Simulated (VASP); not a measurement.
# NaZn2Rh (R-3m) in VASP: notebook, part 2 of 2

VASP 6.6.1. The steps go on from the part before.

**4. Single point, PBE**

INCAR

```
SYSTEM = NaZn2Rh
ALGO     = Normal         ! electronic algorithm
EDIFF    = 1E-6           ! SCF threshold, eV
ENCUT    = 500            ! plane-wave cutoff, eV
GGA      = PE             ! functional
GGA_COMPAT= .FALSE.      
ISIF     = 2              ! what is computed and relaxed
ISMEAR   = -1             ! smearing method
LASPH    = .TRUE.         ! aspherical terms in the spheres
LCHARG   = .TRUE.         ! write CHGCAR
LELF     = .TRUE.         ! ELF
LREAL    = .FALSE.        ! projectors in reciprocal space
LVHAR    = .TRUE.       
LWAVE    = .FALSE.        ! write WAVECAR
NBANDS   = 31             ! bands
NELM     = 120            ! most SCF steps
PREC     = Accurate       ! precision mode
SIGMA    = 0.0884         ! smearing width, eV
```

KPOINTS

```
k-points
0
G
  6 6 6
  0 0 0
```

POSCAR

```
NaZn2Rh
1.0
    3.4171200000      0.0000000000      0.0000000000
   -1.7085600000      2.9593160000      0.0000000000
    0.0000000000     -1.9728730000      5.7106430000
Na Zn Rh
1 2 1
Direct
    0.0000000000      0.0000000000      0.0000000000
    0.2340000000      0.4680000000      0.7020000000
    0.7660000000      0.5320000000      0.2980000000
    0.5000000000      0.0000000000      0.5000000000
```

Potentials or basis: VASP PAW PBE potentials, release 64 (Na_pv, Zn, Rh_pv).

The run is started by

```
$ cat potpaw_PBE.64/Na_pv/POTCAR potpaw_PBE.64/Zn/POTCAR potpaw_PBE.64/Rh_pv/POTCAR > POTCAR
$ mpirun -np 1 vasp_std > vasp.out
```

OUTCAR:

```text
SYSTEM = NaZn2Rh
   EDIFF = 1E-6
   ENCUT = 500
   GGA = PE
   ISIF = 2
   ISMEAR = -1
   LASPH = .TRUE.
   LREAL = .FALSE.
   NELM = 120
   PREC = Accurate

 ion  position               nearest neighbor table
   1  0.000  0.000  0.000-   2 2.61   3 2.61   3 2.61   3 2.61   2 2.61   2 2.61
   2  0.234  0.468  0.702-   4 2.29   4 2.29   4 2.29   1 2.61   1 2.61   1 2.61   3 3.04   3 3.04
                             3 3.04
   3  0.766  0.532  0.298-   4 2.29   4 2.29   4 2.29   1 2.61   1 2.61   1 2.61   2 3.04   2 3.04
                             2 3.04
   4  0.500  0.000  0.500-   2 2.29   2 2.29   3 2.29   3 2.29   2 2.29   3 2.29

  LATTYP: Found a trigonal (rhomboedric) cell.
 ALAT       =     6.0418268220
 COS(alpha) =     0.8400609451

  Lattice vectors:

 A1 = (   0.0000000000,  -1.9728730000,   5.7106430000)
 A2 = (   1.7085600000,   0.9864430000,   5.7106430000)
 A3 = (  -1.7085600000,   0.9864430000,   5.7106430000)

Analysis of symmetry for initial positions (statically):
=====================================================================
 Subroutine PRICEL returns:
 Original cell was already a primitive cell.

 Routine SETGRP: Setting up the symmetry group for a
 trigonal (rhombohedral) supercell.

 Subroutine GETGRP returns: Found 12 space group operations
 (whereof 12 operations were pure point group operations)
 out of a pool of 12 trial point group operations.

The static configuration has the point symmetry D_3d.

Analysis of symmetry for dynamics (positions and initial velocities):
=====================================================================
 Subroutine PRICEL returns:
 Original cell was already a primitive cell.

 Routine SETGRP: Setting up the symmetry group for a
 trigonal (rhombohedral) supercell.

 Subroutine GETGRP returns: Found 12 space group operations
 (whereof 12 operations were pure point group operations)
 out of a pool of 12 trial point group operations.

The dynamic configuration has the point symmetry D_3d.

 Subroutine INISYM returns: Found 12 space group operations
 (whereof 12 operations are pure point group operations),
 and found     1 'primitive' translations

----------------------------------------------------------------------------------------

                                     Primitive cell

  volume of cell :      57.7480

  direct lattice vectors                    reciprocal lattice vectors
     3.417120000  0.000000000  0.000000000     0.292644098  0.168957962  0.058370415
    -1.708560000  2.959316000  0.000000000     0.000000000  0.337915924  0.116740830
     0.000000000 -1.972873000  5.710643000     0.000000000  0.000000000  0.175111629

  length of vectors
     3.417120000  3.417122834  6.041826822     0.342920496  0.357513067  0.175111629

  position of ions in fractional coordinates (direct lattice)
     0.000000000  0.000000000  0.000000000
     0.234000000  0.468000000  0.702000000
     0.766000000  0.532000000  0.298000000
     0.500000000  1.000000000  0.500000000

  ion indices of the primitive-cell ions
   primitive index   ion index
                 1           1
                 2           2
                 3           3
                 4           4

[... 26 lines left out ...]
 Following reciprocal coordinates:
            Coordinates               Weight
  0.000000  0.000000  0.000000      1.000000
  0.166667 -0.000000  0.000000      6.000000
  0.333333 -0.000000 -0.000000      6.000000
  0.500000 -0.000000  0.000000      3.000000
  0.000000  0.166667  0.000000      6.000000
  0.166667  0.166667  0.000000     12.000000
[... 16 lines left out ...]
  0.000000  0.333333  0.166667      6.000000
  0.166667  0.333333  0.166667     12.000000
 [... further k-points ...]
   k-points           NKPTS =     32   k-points in BZ     NKDIM =     32   number of bands    NBANDS=     31
   number of dos      NEDOS =    301   number of ions     NIONS =      4
   total plane-waves  NPLWV =  37632
   dimension x,y,z NGX =    28 NGY =   28 NGZ =   48
   dimension x,y,z NGXF=    56 NGYF=   56 NGZF=   96
   ions per type =               1   2   1
   NGX,Y,Z   is equivalent  to a cutoff of  13.62, 13.62, 13.21 a.u.
   NGXF,Y,Z  is equivalent  to a cutoff of  27.24, 27.24, 26.42 a.u.
 SYSTEM =  NaZn2Rh
   PREC   = accura    normal or accurate (medium, high low for compatibility)
   ISTART =      0    job   : 0-new  1-cont  2-samecut
   ICHARG =      2    charge: 1-file 2-atom 10-const
   ISPIN  =      1    spin polarized calculation?
   LNONCOLLINEAR =      F non collinear calculations
   LSORBIT =      F    spin-orbit coupling
   LASPH  =      T    aspherical Exc in radial PAW
   ENCUT  =  500.0 eV  36.75 Ry    6.06 a.u.   6.23  6.23 11.02*2*pi/ulx,y,z
   NELM   =    120;   NELMIN=  2; NELMDL= -5     # of ELM steps
   EDIFF  = 0.1E-05   stopping-criterion for ELM
   LREAL  =      F    real-space projection
   EDIFFG = 0.1E-04   stopping-criterion for IOM
   NSW    =      0    number of steps for IOM
   IBRION =     -1    ionic relax: 0-MD 1-quasi-New 2-CG
   NFREE  =      0    steps in history (QN), initial steepest desc. (CG)
   ISIF   =      2    stress and relaxation
   ISYM   =      2    0-nonsym 1-usesym 2-fastsym
   POTIM  = 0.5000    time-step for ionic-motion
   TEBEG  =    0.0;   TEEND  =   0.0 temperature during run
   PSTRESS=    0.0 pullay stress
   NELECT =      46.0000    total number of electrons
   NUPDOWN=      -1.0000    fix difference up-down
   EMIN   =  10.00;   EMAX   =-10.00  energy-range for DOS
   EFERMI =   0.00;   METHOD = LEGACY
   ISMEAR =    -1;   SIGMA  =   0.09  broadening in eV -4-tet -1-fermi 0-gaus
   EFERMI_NEDOS =   21; number of points for ismear=-14 and -15
   IALGO  =     38    algorithm
   IMIX   =      4    mixing-type and parameters
     AMIX     =   0.40;   BMIX     =  1.00
     AMIX_MAG =   1.60;   BMIX_MAG =  1.00
  volume/ion in A,a.u.               =      14.44        97.43
  Fermi-wavevector in a.u.,A,eV,Ry     =   1.517569  2.867790 31.334450  2.303017
  Thomas-Fermi vector in A             =   2.626807
   LORBIT       =      0    0 simple, 1 ext, 2 COOP (PROOUT), +10 PAW based schemes
   GGA     = PE    functional components
   LHFCALC =     F    Hartree Fock is set to
   AEXX    =    0.0000 exact exchange contribution
   IVDW    =     0    specifies the selected vdW correction
   LEPSILON=     F    determine dielectric tensor
   LRPA    =     F    only Hartree local field effects (RPA)
 non-spin polarized calculation
  energy-cutoff  :      500.00
  volume of cell :       57.75
 maximum number of plane-waves:      1485
 NGX is ok and might be reduce to    28

 number of electron      46.0000003 magnetization

 Free energy of the ion-electron system (eV)
  ---------------------------------------------------
  ext. energy  EPLUGINS =         0.00000000
  ---------------------------------------------------
  free energy    TOTEN  =        -8.54099050 eV

  energy without entropy =       -8.50914847  energy(sigma->0) =       -8.52506949

 E-fermi :   5.3041     XC(G=0): -11.5414

 val. band max:        5.2883499209   @ k =   0.5000  -0.0000   0.0000
 cond. band min:       5.3381623712   @ k =   0.5000  -0.0000   0.1667
 fundamental gap:      0.0498124503
 Fermi energy:         5.3041379628

 k-point     1 :       0.0000    0.0000    0.0000
  band No.  band energies     occupation
      1     -40.8740      2.00000
      2     -40.8740      2.00000
      3     -40.8404      2.00000
      4     -18.9214      2.00000
      5     -18.8768      2.00000
      6     -18.8768      2.00000
[... 805 lines left out ...]
     30      13.7790      0.00000
     31      15.1209      0.00000

 [... further k-points ...]

------------------------ aborting loop because EDIFF is reached ----------------------------------------

  FORCE on cell =-STRESS in cart. coord.  units (eV):
  Direction    XX          YY          ZZ          XY          YZ          ZX
  --------------------------------------------------------------------------------------
  -------------------------------------------------------------------------------------
  Total       14.7892506     14.7892833     11.5520847      0.0000000      0.0000088     -0.0000000
  in kB      410.3176195    410.3185269    320.5046704      0.0000000      0.0002432     -0.0000000
  external PRESSURE =     380.3802723 kB  Pullay stress =       0.0000000 kB

 VOLUME and BASIS-vectors are now :
 -----------------------------------------------------------------------------
  energy-cutoff  :      500.00
  volume of cell :       57.75
      direct lattice vectors                 reciprocal lattice vectors
     3.417120000  0.000000000  0.000000000     0.292644098  0.168957962  0.058370415
    -1.708560000  2.959316000  0.000000000     0.000000000  0.337915924  0.116740830
     0.000000000 -1.972873000  5.710643000     0.000000000  0.000000000  0.175111629

 POSITION                                       TOTAL-FORCE (eV/Angst)
 -----------------------------------------------------------------------------------
      0.00000      0.00000      0.00000        -0.000000      0.000000      0.000000
      0.00000      0.00000      4.00887        -0.000000      0.000001      1.788326
      1.70856      0.98644      1.70177         0.000000     -0.000001     -1.788326
      1.70856     -0.98644      2.85532         0.000000      0.000000      0.000000
 -----------------------------------------------------------------------------------
    total drift:                               -0.000000      0.000000     -0.000000

  FREE ENERGIE OF THE ION-ELECTRON SYSTEM (eV)
  ---------------------------------------------------
  free  energy   TOTEN  =        -8.5409905001 eV

  energy  without entropy=       -8.5091484732  energy(sigma->0) =       -8.52506949
```

Run time: 48 s. Hardware: 1 thread of Intel Xeon 8481C, shared host; peak memory 0.21 GiB.

What came out:

```yaml
Free_energy: -8.5410 eV
Pressure: 38.0 GPa
Largest_force: 1.788 eV/Å
Band_gap_on_the_k_mesh: zero (bands 23 and 24 overlap by 0.31 eV)
```

Forces on the atoms (eV/Å):
```
Na   0.000  0.000  0.000
Zn   0.000  0.000  1.788
Zn   0.000  0.000 -1.788
Rh   0.000  0.000  0.000
```

Levels at points of the mesh, in eV from the Fermi level:
| k point | band 20 | band 21 | band 22 | band 23 | band 24 | band 25 | band 26 | band 27 |
| --- | --- | --- | --- | --- | --- | --- | --- | --- |
| (0.00, 0.00, 0.00) | -2.63 | -2.63 | -1.41 | -1.41 | 0.35 | 9.11 | 9.17 | 9.17 |
| (0.50, 0.00, 0.00) | -2.48 | -2.43 | -1.26 | -0.37 | -0.02 | 1.81 | 2.27 | 4.25 |
| (0.00, 0.50, 0.00) | -2.41 | -2.10 | -1.46 | -1.25 | 0.05 | 1.39 | 3.84 | 3.91 |
| (0.00, 0.00, 0.50) | -2.60 | -2.60 | -1.41 | -1.41 | 3.52 | 4.26 | 7.99 | 7.99 |

Caveat: the stress differs along the axes, from 32 to 41 GPa; forces of over 1 eV/Å act on the atoms, so gaps and moduli don't describe the material at rest.

**5. Single point, PBEsol**

INCAR

```
PREC = Accurate
ENCUT = 500
EDIFF = 1E-6
ISMEAR = -1
SIGMA = 0.0884
LREAL = F
LASPH = T
NELM = 120
ALGO = Normal
ISIF = 2
LWAVE = F
LCHARG = F
GGA = PS
NBANDS = 31
GGA_COMPAT = F
```

KPOINTS

```
regular mesh
0
Gamma
  6 6 6
```

POSCAR is that of step 4.

Potentials or basis: VASP PAW PBE potentials, release 64 (Na_pv, Zn, Rh_pv).

The run is started by

```
$ cat potpaw_PBE.64/Na_pv/POTCAR potpaw_PBE.64/Zn/POTCAR potpaw_PBE.64/Rh_pv/POTCAR > POTCAR
$ mpirun -np 1 vasp_std > vasp.out
```

OUTCAR:

```text
PREC = Accurate
   ENCUT = 500
   EDIFF = 1E-6
   ISMEAR = -1
   LREAL = F
   LASPH = T
   NELM = 120
   ISIF = 2
   GGA = PS

 ion  position               nearest neighbor table
   1  0.000  0.000  0.000-   2 2.61   3 2.61   3 2.61   3 2.61   2 2.61   2 2.61
   2  0.234  0.468  0.702-   4 2.29   4 2.29   4 2.29   1 2.61   1 2.61   1 2.61   3 3.04   3 3.04
                             3 3.04
   3  0.766  0.532  0.298-   4 2.29   4 2.29   4 2.29   1 2.61   1 2.61   1 2.61   2 3.04   2 3.04
                             2 3.04
   4  0.500  0.000  0.500-   2 2.29   2 2.29   3 2.29   3 2.29   2 2.29   3 2.29

[... 1018 lines left out ...]
  -------------------------------------------------------------------------------------
  Total       12.5597604     12.5597882      9.7227993      0.0000000      0.0000074     -0.0000000
  in kB      348.4619418    348.4627124    269.7524009      0.0000000      0.0002047     -0.0000000
  external PRESSURE =     322.2256850 kB  Pullay stress =       0.0000000 kB

 VOLUME and BASIS-vectors are now :
 -----------------------------------------------------------------------------
  energy-cutoff  :      500.00
  volume of cell :       57.75
      direct lattice vectors                 reciprocal lattice vectors
     3.417120000  0.000000000  0.000000000     0.292644098  0.168957962  0.058370415
    -1.708560000  2.959316000  0.000000000     0.000000000  0.337915924  0.116740830
     0.000000000 -1.972873000  5.710643000     0.000000000  0.000000000  0.175111629

 POSITION                                       TOTAL-FORCE (eV/Angst)
 -----------------------------------------------------------------------------------
      0.00000      0.00000      0.00000        -0.000000      0.000000      0.000000
      0.00000      0.00000      4.00887         0.000000      0.000001      1.426612
      1.70856      0.98644      1.70177        -0.000000     -0.000001     -1.426612
      1.70856     -0.98644      2.85532         0.000000      0.000000      0.000000
 -----------------------------------------------------------------------------------
    total drift:                               -0.000000      0.000000     -0.000000

  FREE ENERGIE OF THE ION-ELECTRON SYSTEM (eV)
  ---------------------------------------------------
  free  energy   TOTEN  =       -10.6388212760 eV

  energy  without entropy=      -10.6067418232  energy(sigma->0) =      -10.62278155
```

OSZICAR:

```text
N       E                     dE             d eps       ncg     rms          rms(c)
DAV:   1     0.413469239751E+03    0.41347E+03   -0.23968E+04  2176   0.215E+03
DAV:   2     0.163930523556E+02   -0.39708E+03   -0.37952E+03  2013   0.487E+02
DAV:   3    -0.107571205481E+02   -0.27150E+02   -0.26771E+02  2271   0.137E+02
DAV:   4    -0.111670581164E+02   -0.40994E+00   -0.40979E+00  2173   0.176E+01
DAV:   5    -0.111739728636E+02   -0.69147E-02   -0.69146E-02  2518   0.213E+00    0.128E+01
DAV:   6    -0.107154914847E+02    0.45848E+00   -0.13512E+00  2330   0.244E+01    0.758E+00
DAV:   7    -0.106567836255E+02    0.58708E-01   -0.41614E-01  2267   0.709E+00    0.137E+00
DAV:   8    -0.106456130505E+02    0.11171E-01   -0.12255E-01  2559   0.486E+00    0.848E-01
DAV:   9    -0.106393848048E+02    0.62282E-02   -0.23061E-02  2326   0.141E+00    0.292E-01
DAV:  10    -0.106388339294E+02    0.55088E-03   -0.16838E-03  2250   0.326E-01    0.430E-02
DAV:  11    -0.106388233928E+02    0.10537E-04   -0.15277E-04  2140   0.115E-01    0.144E-02
DAV:  12    -0.106388216012E+02    0.17916E-05   -0.15811E-05  2294   0.361E-02    0.553E-03
DAV:  13    -0.106388212760E+02    0.32521E-06   -0.16341E-06  1214   0.183E-02
   1 F= -.10638821E+02 E0= -.10622782E+02  d E =-.320795E-01
```

stdout:

```text
POSCAR found type information on POSCAR NaZnRh
 POSCAR found :  3 types and       4 ions
 scaLAPACK will be used
 -----------------------------------------------------------------------------
|                                                                             |
|                                                                             |
|     You enforced a specific xc type in the INCAR file but a different       |
|     I HOPE YOU KNOW WHAT YOU ARE DOING!                                     |
|                                                                             |
 -----------------------------------------------------------------------------

 LDA part: xc-table for (Slater+PW92), standard interpolation
 POSCAR, INCAR and KPOINTS ok, starting setup
 FFT: planning ... GRIDC
 FFT: planning ... GRID_SOFT
 FFT: planning ... GRID
 WAVECAR not read
 entering main loop
```

It took 32 s on 1 thread of Intel Xeon 8481C, shared host; peak memory 0.21 GiB.

Results:

| Item | Value |
| --- | --- |
| Free energy | -10.6388 eV |
| Pressure | 32.2 GPa |
| Largest force | 1.427 eV/Å |
| Band gap on the k mesh | zero (bands 23 and 24 overlap by 0.32 eV) |

Forces in eV/Å, atoms in the order of the input:
```
Na   0.000  0.000  0.000
Zn   0.000  0.000  1.427
Zn   0.000  0.000 -1.427
Rh   0.000  0.000  0.000
```

Levels at points of the mesh, in eV from the Fermi level:
| k point | band 19 | band 20 | band 21 | band 22 | band 23 | band 24 | band 25 | band 26 | band 27 | band 28 |
| --- | --- | --- | --- | --- | --- | --- | --- | --- | --- | --- |
| (0.00, 0.00, 0.00) | -3.71 | -2.61 | -2.61 | -1.39 | -1.39 | 0.36 | 9.07 | 9.14 | 9.14 | 9.66 |
| (0.50, 0.00, 0.00) | -3.80 | -2.46 | -2.42 | -1.23 | -0.36 | -0.02 | 1.81 | 2.27 | 4.23 | 6.51 |
| (0.00, 0.50, 0.00) | -3.81 | -2.40 | -2.08 | -1.46 | -1.23 | 0.05 | 1.41 | 3.81 | 3.89 | 8.06 |
| (0.00, 0.00, 0.50) | -2.97 | -2.58 | -2.58 | -1.38 | -1.38 | 3.51 | 4.26 | 7.97 | 7.97 | 9.62 |

Caveat: the stress differs along the axes, from 27 to 35 GPa; the PAW data sets were made with another functional, which shifts forces and pressure a little.

**6. Overview**

```tsv
level	spin	gap on the mesh (eV)	pressure (GPa)	largest force (eV/Å)
PBE	collinear, zero start	none	37.9	1.79
revPBE	off	none	40.8	1.87
PBE	off	none	38.0	1.79
PBEsol	off	none	32.2	1.43
```

Alike in all rows: task single point; potentials or basis VASP PAW PBE potentials, release 64 (Na_pv, Zn, Rh_pv); cell as given; k mesh 6 × 6 × 6; cutoff (eV) 500; smearing fermi-dirac 0.0884 eV.

The pressure there spans 32.2 GPa (PBEsol) to 40.8 GPa (revPBE); a positive pressure means that this level wants a larger cell, a negative one a smaller.

Caveats: the stress differs along the axes, from 32 to 41 GPa (at least some runs); forces of over 1 eV/Å act on the atoms, so gaps and moduli don't describe the material at rest (at least some runs); the PAW data sets were made with another functional, which shifts forces and pressure a little (at least some runs); the stress differs along the axes, from 35 to 44 GPa (at least some runs); the stress differs along the axes, from 27 to 35 GPa (at least some runs).

Total energies depend on the potentials used, so only differences within one code and one set of settings carry meaning.

The gap in the log of VASP goes by the Fermi energy; the results here count the filled bands.